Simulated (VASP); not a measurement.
Write the native input for VASP 6.6.1 that does the following.

| Quantity | Value |
| --- | --- |
| Task | single point |
| Functional | PBE |
| Potentials or basis | VASP PAW PBE potentials, release 64 (S, Ta_pv, O, Hf_pv, C) |
| Cutoff | 520 eV |
| k mesh | 12 × 12 × 1 |
| Occupations | gaussian, width 0.04 eV |
| Spin | no spin polarisation |
| Dipole correction | yes |
| Further INCAR settings | ALGO = Normal; EDIFF = 1e-06; NBANDS = 40; NELMDL = -8 |

The structure of Hf2TaCS2O2 (an interface model) lies in POSCAR:

```
Hf2TaCS2O2
1.0
    3.2901700926      0.0000000000      0.0000000000
   -1.6450850463      2.8493708830      0.0000000000
    0.0000000000      0.0000000000     25.9000000000
S Ta O Hf C
2 1 2 2 1
Direct
    0.6666666667      0.3333333333      0.2999020870
    0.6666666667      0.3333333333      0.4213246227
    0.3333333333      0.6666666667      0.3606518301
    0.3333333333      0.6666666667      0.5276547442
    0.6666666667      0.3333333333      0.7039684576
    0.6666666667      0.3333333333      0.5620657017
    0.3333333333      0.6666666667      0.6683966727
    0.0000000000      0.0000000000      0.6154953435
```

The input as run:

INCAR

```
  ALGO = Normal
  DIPOL = 0.5 0.5 0.520
  EDIFF = 1E-6
  ENCUT = 520
  GGA = PE
  GGA_COMPAT = False
  IDIPOL = 3
  ISIF = 2
  ISMEAR = 0
  LASPH = True
  LCHARG = False
  LDIPOL = True
  LREAL = False
  LWAVE = False
  NBANDS = 40
  NELM = 120
  NELMDL = -8
  PREC = Accurate
  SIGMA = 0.04
```

KPOINTS

```
k-points
0
Gamma
  12 12 1
```

Potentials or basis: VASP PAW PBE potentials, release 64 (S, Ta_pv, O, Hf_pv, C).

Launch:

```console
$ cat potpaw_PBE.64/S/POTCAR potpaw_PBE.64/Ta_pv/POTCAR potpaw_PBE.64/O/POTCAR potpaw_PBE.64/Hf_pv/POTCAR potpaw_PBE.64/C/POTCAR > POTCAR
$ mpirun -np 1 vasp_std > vasp.out
```

Results of the run:

| Item | Value |
| --- | --- |
| Largest force | 0.131 eV/Å |
| Band gap on the k mesh | zero (an odd number of electrons rules out a gap without spin polarisation) |

Caveat: spin-orbit coupling is left out, which moves the levels of the heavy elements; an odd number of electrons without spin polarisation forces a metal; a magnetic or distorted state may lie lower.

Wall time 16 min on 1 thread of AMD EPYC 7R43 64-Core Processor (Zen 3), with other jobs on the host, peak memory 0.42 GiB.
